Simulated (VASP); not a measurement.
Ag: single point with PBEsol+D3(BJ)

Ag, a slab with vacuum:

```
Ag
1.0
     2.92611    0.00000    0.00000
    -1.46305    2.53408    0.00000
     0.00000    0.00000   30.55200
Ag
4
Direct
  0.00000 0.00000 0.56747
  0.66667 0.33333 0.64375
  0.33333 0.66667 0.71902
  0.00000 0.00000 0.79402
```

```json
{"Program": "VASP 6.6.1", "Task": "single point", "Functional": "PBEsol", "Dispersion": "D3(BJ)", "Potentials or basis": "VASP PAW PBE potentials, release 64 (Ag)", "Cutoff": "400 eV", "k mesh": "15 × 15 × 1", "Occupations": "methfessel-paxton, width 0.1 eV", "Spin": "no spin polarisation"}
```

```yaml
Largest_force: 0.298 eV/Å
Band_gap_on_the_k_mesh: zero (bands 22 and 23 overlap by 6.23 eV)
Dispersion_energy_per_atom: -0.388 eV
```

Forces in eV/Å, atoms in the order of the input:
```
Ag   0.000  0.000  0.298
Ag   0.000  0.000 -0.102
Ag   0.000  0.000 -0.021
Ag   0.000  0.000 -0.174
```

Levels at points of the mesh, in eV from the Fermi level:
| k point | band 19 | band 20 | band 21 | band 22 | band 23 | band 24 | band 25 | band 26 |
| --- | --- | --- | --- | --- | --- | --- | --- | --- |
| (0.00, 0.00, 0.00) | -3.39 | -3.32 | -3.32 | -3.08 | -3.08 | -0.96 | 0.29 | 4.13 |

Wall time 3.1 min on 1 thread of Intel(R) Xeon(R) Processor (Emerald Rapids), on a shared host, peak memory 0.31 GiB.

Caveat: the PAW data sets were made with another functional, which shifts forces and pressure a little.
